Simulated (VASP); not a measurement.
# WSe2 in VASP: single point with RPBE+D3(BJ)

Aim: the single point of WSe2 with RPBE+D3(BJ).

Everything below comes from runs of VASP 6.6.1. Logs are shortened: lines on timing, memory, paths and dates and some standing lists are left out, and cuts for length are marked.

### Step 1. The cell of the first run

The cell holds a slab with vacuum, 6 atoms: a = 3.285 Å, b = 3.285 Å, c = 24.239 Å, α = 90.00°, β = 90.00°, γ = 120.00°.

### Step 2. Single point, RPBE+D3(BJ)

File INCAR:

```
  PREC = Accurate
  ENCUT = 400
  EDIFF = 1E-6
  ISMEAR = 0
  SIGMA = 0.05
  LREAL = F
  LASPH = T
  NELM = 120
  ALGO = Normal
  ISIF = 2
  LWAVE = F
  LCHARG = F
  LDIPOL = T
  IDIPOL = 3
  DIPOL = 0.5 0.5 0.393
  GGA = RP
  IVDW = 12
  NBANDS = 35
  GGA_COMPAT = F
  NELMDL = -8
```

File KPOINTS:

```
regular mesh
0
Gamma
  9 9 1
```

File POSCAR:

```
WSe2
1.0
    3.2854926884      0.0000000000      0.0000000000
   -1.6427463442      2.8453201321      0.0000000000
    0.0000000000      0.0000000000     24.2386466672
Se W
4 2
Direct
    0.3333333333      0.6666666667      0.1856539295
    0.3333333333      0.6666666667      0.3246601777
    0.3333333333      0.8333333333      0.4612189569
    0.3333333333      0.8333333333      0.6002252051
    0.6666666667      0.3333333333      0.2551570536
    0.6666666667      0.5000000000      0.5307220810
```

Potentials or basis: VASP PAW PBE potentials, release 64 (Se, W_sv).

Started as:

```bash
cat potpaw_PBE.64/Se/POTCAR potpaw_PBE.64/W_sv/POTCAR > POTCAR
mpirun -np 1 vasp_std > vasp.out
```

OUTCAR:

```text
PREC = Accurate
   ENCUT = 400
   EDIFF = 1E-6
   ISMEAR = 0
   LREAL = F
   LASPH = T
   NELM = 120
   ISIF = 2
   GGA = RP
   IVDW = 12
   NELMDL = -8
 IVDW          = 12

 ion  position               nearest neighbor table
   1  0.333  0.667  0.186-   5 2.54   5 2.54   5 2.54
   2  0.333  0.667  0.325-   5 2.54   5 2.54   5 2.54
   3  0.333  0.833  0.461-   6 2.54   6 2.54   6 2.54
   4  0.333  0.833  0.600-   6 2.54   6 2.54   6 2.54
   5  0.667  0.333  0.255-   2 2.54   1 2.54   2 2.54   1 2.54   2 2.54   1 2.54
   6  0.667  0.500  0.531-   3 2.54   4 2.54   3 2.54   4 2.54   3 2.54   4 2.54

  LATTYP: Found a hexagonal cell.
 ALAT       =     3.2854926884
 C/A-ratio  =     7.3774769771

  Lattice vectors:

 A1 = (   3.2854926884,   0.0000000000,   0.0000000000)
 A2 = (  -1.6427463442,   2.8453201321,   0.0000000000)
 A3 = (   0.0000000000,   0.0000000000,  24.2386466672)

Analysis of symmetry for initial positions (statically):
=====================================================================
 Subroutine PRICEL returns:
 Original cell was already a primitive cell.

 Routine SETGRP: Setting up the symmetry group for a
 hexagonal supercell.

 Subroutine GETGRP returns: Found  2 space group operations
 (whereof  1 operations were pure point group operations)
 out of a pool of 24 trial point group operations.

The static configuration has the point symmetry C_1 .
 The point group associated with its full space group is C_2 .

Analysis of symmetry for dynamics (positions and initial velocities):
=====================================================================
 Subroutine PRICEL returns:
 Original cell was already a primitive cell.

 Routine SETGRP: Setting up the symmetry group for a
 hexagonal supercell.

 Subroutine GETGRP returns: Found  2 space group operations
 (whereof  1 operations were pure point group operations)
 out of a pool of 24 trial point group operations.

The dynamic configuration has the point symmetry C_1 .
 The point group associated with its full space group is C_2 .

 Subroutine INISYM returns: Found  2 space group operations
 (whereof  1 operations are pure point group operations),
 and found     1 'primitive' translations

----------------------------------------------------------------------------------------

                                     Primitive cell

  volume of cell :     226.5896

  direct lattice vectors                    reciprocal lattice vectors
     3.285492688  0.000000000  0.000000000     0.304368353  0.175727151  0.000000000
    -1.642746344  2.845320132  0.000000000     0.000000000  0.351454302  0.000000000
     0.000000000  0.000000000 24.238646667     0.000000000  0.000000000  0.041256429

  length of vectors
     3.285492688  3.285492688 24.238646667     0.351454302  0.351454302  0.041256429

  position of ions in fractional coordinates (direct lattice)
     0.333333333  0.666666667  0.185653929
     0.333333333  0.666666667  0.324660178
     0.333333333  0.833333333  0.461218957
     0.333333333  0.833333333  0.600225205
     0.666666667  0.333333333  0.255157054
     0.666666667  0.500000000  0.530722081

  ion indices of the primitive-cell ions
   primitive index   ion index
                 1           1
                 2           2
                 3           3
                 4           4
                 5           5
                 6           6

----------------------------------------------------------------------------------------

 KPOINTS: regular mesh

Automatic generation of k-mesh.
 Grid dimensions read from file:
 generate k-points for:    9    9    1

 Generating k-lattice:

  Cartesian coordinates                     Fractional coordinates (reciprocal lattice)
     0.033818706  0.019525239  0.000000000     0.111111111  0.000000000  0.000000000
     0.000000000  0.039050478  0.000000000     0.000000000  0.111111111  0.000000000
     0.000000000  0.000000000  0.041256429     0.000000000  0.000000000  1.000000000

  Length of vectors
     0.039050478  0.039050478  0.041256429

  Shift w.r.t. Gamma in fractional coordinates (k-lattice)
     0.000000000  0.000000000  0.000000000

 Subroutine IBZKPT returns following result:
 ===========================================

 Found     25 irreducible k-points:

 Following reciprocal coordinates:
            Coordinates               Weight
  0.000000  0.000000  0.000000      1.000000
  0.111111 -0.000000  0.000000      2.000000
  0.000000  0.111111  0.000000      4.000000
  0.222222 -0.000000  0.000000      2.000000
  0.000000  0.222222  0.000000      4.000000
  0.333333 -0.000000  0.000000      2.000000
[... 16 lines left out ...]
 -0.222222 -0.444444  0.000000      4.000000
  0.444444  0.333333  0.000000      4.000000
   k-points           NKPTS =     25   k-points in BZ     NKDIM =     25   number of bands    NBANDS=     35
   number of dos      NEDOS =    301   number of ions     NIONS =      6
   total plane-waves  NPLWV =  92160
   dimension x,y,z NGX =    24 NGY =   24 NGZ =  160
   dimension x,y,z NGXF=    48 NGYF=   48 NGZF=  320
   ions per type =               4   2
   NGX,Y,Z   is equivalent  to a cutoff of  12.14, 12.14, 10.97 a.u.
   NGXF,Y,Z  is equivalent  to a cutoff of  24.29, 24.29, 21.95 a.u.
 SYSTEM =  unknown system
   PREC   = accura    normal or accurate (medium, high low for compatibility)
   ISTART =      0    job   : 0-new  1-cont  2-samecut
   ICHARG =      2    charge: 1-file 2-atom 10-const
   ISPIN  =      1    spin polarized calculation?
   LNONCOLLINEAR =      F non collinear calculations
   LSORBIT =      F    spin-orbit coupling
   LASPH  =      T    aspherical Exc in radial PAW
   ENCUT  =  400.0 eV  29.40 Ry    5.42 a.u.   5.36  5.36 39.53*2*pi/ulx,y,z
   NELM   =    120;   NELMIN=  2; NELMDL= -8     # of ELM steps
   EDIFF  = 0.1E-05   stopping-criterion for ELM
   LREAL  =      F    real-space projection
   EDIFFG = 0.1E-04   stopping-criterion for IOM
   NSW    =      0    number of steps for IOM
   IBRION =     -1    ionic relax: 0-MD 1-quasi-New 2-CG
   NFREE  =      0    steps in history (QN), initial steepest desc. (CG)
   ISIF   =      2    stress and relaxation
   ISYM   =      2    0-nonsym 1-usesym 2-fastsym
   POTIM  = 0.5000    time-step for ionic-motion
   TEBEG  =    0.0;   TEEND  =   0.0 temperature during run
   PSTRESS=    0.0 pullay stress
   NELECT =      52.0000    total number of electrons
   NUPDOWN=      -1.0000    fix difference up-down
   EMIN   =  10.00;   EMAX   =-10.00  energy-range for DOS
   EFERMI =   0.00;   METHOD = LEGACY
   ISMEAR =     0;   SIGMA  =   0.05  broadening in eV -4-tet -1-fermi 0-gaus
   EFERMI_NEDOS =   21; number of points for ismear=-14 and -15
   IALGO  =     38    algorithm
   IMIX   =      4    mixing-type and parameters
     AMIX     =   0.40;   BMIX     =  1.00
     AMIX_MAG =   1.60;   BMIX_MAG =  1.00
  volume/ion in A,a.u.               =      37.76       254.85
  Fermi-wavevector in a.u.,A,eV,Ry     =   1.002296  1.894065 13.668372  1.004597
  Thomas-Fermi vector in A             =   2.134774
   LORBIT       =      0    0 simple, 1 ext, 2 COOP (PROOUT), +10 PAW based schemes
   GGA     = RP    functional components
   LHFCALC =     F    Hartree Fock is set to
   AEXX    =    0.0000 exact exchange contribution
   IVDW    =    12    specifies the selected vdW correction
   LEPSILON=     F    determine dielectric tensor
   LRPA    =     F    only Hartree local field effects (RPA)
 non-spin polarized calculation
 Gauss-broadening in eV      SIGMA  =   0.05
  energy-cutoff  :      400.00
  volume of cell :      226.59
 maximum number of plane-waves:      4183
 NGX is ok and might be reduce to    24

 dipolmoment           0.000000      0.000000      0.000082 electrons x Angstroem

 number of electron      51.9999993 magnetization

 dipolmoment           0.000000      0.000000     -0.000003 electrons x Angstroem

 Free energy of the ion-electron system (eV)
  ---------------------------------------------------
  ext. energy  EPLUGINS =         0.00000000
  ---------------------------------------------------
  free energy    TOTEN  =       -40.58432629 eV

  energy without entropy =      -40.58432629  energy(sigma->0) =      -40.58432629

 E-fermi :   1.3255     XC(G=0):  -6.1860

 val. band max:        1.0154065909   @ k =   0.0000   0.0000   0.0000
 cond. band min:       2.5117655281   @ k =   0.2222   0.1111   0.0000
 fundamental gap:      1.4963589372
 Fermi energy:         1.3254830498

 k-point     1 :       0.0000    0.0000    0.0000
  band No.  band energies     occupation
      1     -73.1034      2.00000
      2     -73.1034      2.00000
      3     -37.3444      2.00000
      4     -37.3444      2.00000
      5     -37.2119      2.00000
      6     -37.2119      2.00000
[... 27 lines left out ...]
     34       4.1545      0.00000
     35       5.2000      0.00000

 k-point     2 :       0.1111   -0.0000    0.0000
  band No.  band energies     occupation
      1     -73.1022      2.00000
      2     -73.1022      2.00000
      3     -37.3392      2.00000
      4     -37.3392      2.00000
      5     -37.2390      2.00000
      6     -37.2390      2.00000
[... 27 lines left out ...]
     34       4.2724      0.00000
     35       5.5618      0.00000

 k-point     3 :       0.0000    0.1111    0.0000
  band No.  band energies     occupation
      1     -73.1022      2.00000
      2     -73.1022      2.00000
      3     -37.3392      2.00000
      4     -37.3392      2.00000
      5     -37.2394      2.00000
      6     -37.2386      2.00000
[... 27 lines left out ...]
     34       4.2888      0.00000
     35       5.5626      0.00000

 k-point     4 :       0.2222   -0.0000    0.0000
  band No.  band energies     occupation
      1     -73.0991      2.00000
      2     -73.0991      2.00000
      3     -37.3259      2.00000
      4     -37.3259      2.00000
      5     -37.3084      2.00000
      6     -37.3084      2.00000
[... 27 lines left out ...]
     34       4.8336      0.00000
     35       6.2214      0.00000

 k-point     5 :       0.0000    0.2222    0.0000
  band No.  band energies     occupation
      1     -73.0991      2.00000
      2     -73.0991      2.00000
      3     -37.3260      2.00000
      4     -37.3260      2.00000
      5     -37.3087      2.00000
      6     -37.3079      2.00000
[... 638 lines left out ...]
 k-point    22 :       0.3333    0.2222    0.0000
  band No.  band energies     occupation
      1     -73.0923      2.00000
      2     -73.0923      2.00000
      3     -37.4090      2.00000
      4     -37.4087      2.00000
      5     -37.3213      2.00000
      6     -37.3209      2.00000
[... 27 lines left out ...]
     34       5.8784      0.00000
     35       6.1828      0.00000

 k-point    23 :      -0.2222   -0.4444    0.0000
  band No.  band energies     occupation
      1     -73.0923      2.00000
      2     -73.0923      2.00000
      3     -37.4092      2.00000
      4     -37.4087      2.00000
      5     -37.3212      2.00000
      6     -37.3206      2.00000
[... 27 lines left out ...]
     34       5.8321      0.00000
     35       6.2524      0.00000

 k-point    24 :       0.4444    0.3333    0.0000
  band No.  band energies     occupation
      1     -73.0923      2.00000
      2     -73.0923      2.00000
      3     -37.4094      2.00000
      4     -37.4084      2.00000
      5     -37.3214      2.00000
      6     -37.3206      2.00000
[... 27 lines left out ...]
     34       5.8372      0.00000
     35       6.2466      0.00000

 [... further k-points ...]

------------------------ aborting loop because EDIFF is reached ----------------------------------------

 vacuum level on the upper side and lower side of the slab       (xc-potential included)        -0.108        -0.109

 Edisp (eV)  -13.77570

 E8    (eV) :    -9.3671

  FORCE on cell =-STRESS in cart. coord.  units (eV):
  Direction    XX          YY          ZZ          XY          YZ          ZX
  --------------------------------------------------------------------------------------
  -------------------------------------------------------------------------------------
  Total     -13.19716   -13.17325    -5.65326    -0.02071     0.28588    -0.16505
  in kB     -93.31492   -93.14585   -39.97323    -0.14642     2.02141    -1.16706
  external pressure =      -75.48 kB  Pullay stress =        0.00 kB

 VOLUME and BASIS-vectors are now :
 -----------------------------------------------------------------------------
  energy-cutoff  :      400.00
  volume of cell :      226.59
      direct lattice vectors                 reciprocal lattice vectors
     3.285492688  0.000000000  0.000000000     0.304368353  0.175727151  0.000000000
    -1.642746344  2.845320132  0.000000000     0.000000000  0.351454302  0.000000000
     0.000000000  0.000000000 24.238646667     0.000000000  0.000000000  0.041256429

 POSITION                                       TOTAL-FORCE (eV/Angst)
 -----------------------------------------------------------------------------------
     -0.00000      1.89688      4.50000         0.000204      0.001514      0.774362
     -0.00000      1.89688      7.86932         0.032252     -0.057437     -0.705311
     -0.27379      2.37110     11.17932        -0.033616      0.056649      0.705311
     -0.27379      2.37110     14.54865         0.001413     -0.000580     -0.774362
      1.64275      0.94844      6.18466         0.009109     -0.016069      0.019617
      1.36896      1.42266     12.86398        -0.009362      0.015923     -0.019617
 -----------------------------------------------------------------------------------
    total drift:                                0.000043      0.000025     -0.000068

  FREE ENERGIE OF THE ION-ELECTRON SYSTEM (eV)
  ---------------------------------------------------
  free  energy   TOTEN  =       -54.3600231075 eV

  energy  without entropy=      -54.3600231075  energy(sigma->0) =      -54.36002311

 vacuum level on the upper side and lower side of the slab         5.842         5.842
```

It took 3.4 min on 1 thread of Intel Xeon (Emerald Rapids), shared host; peak memory 0.35 GiB.

What came out:

| Quantity | Value |
| --- | --- |
| Free energy | -54.3600 eV |
| Largest force | 0.774 eV/Å |
| Band gap on the k mesh | 1.50 eV (least direct gap 1.63 eV) |
| Dispersion energy per atom | -2.296 eV |

Forces in eV/Å, atoms in the order of the input:
```
Se   0.000  0.002  0.774
Se   0.032 -0.057 -0.705
Se  -0.034  0.057  0.705
Se   0.001 -0.001 -0.774
W    0.009 -0.016  0.020
W   -0.009  0.016 -0.020
```

Caveat: the dispersion term is far too large for a dense solid, which distorts pressure and volume; the PAW data sets were made with another functional, which shifts forces and pressure a little; spin-orbit coupling is left out, which moves the levels of the heavy elements.
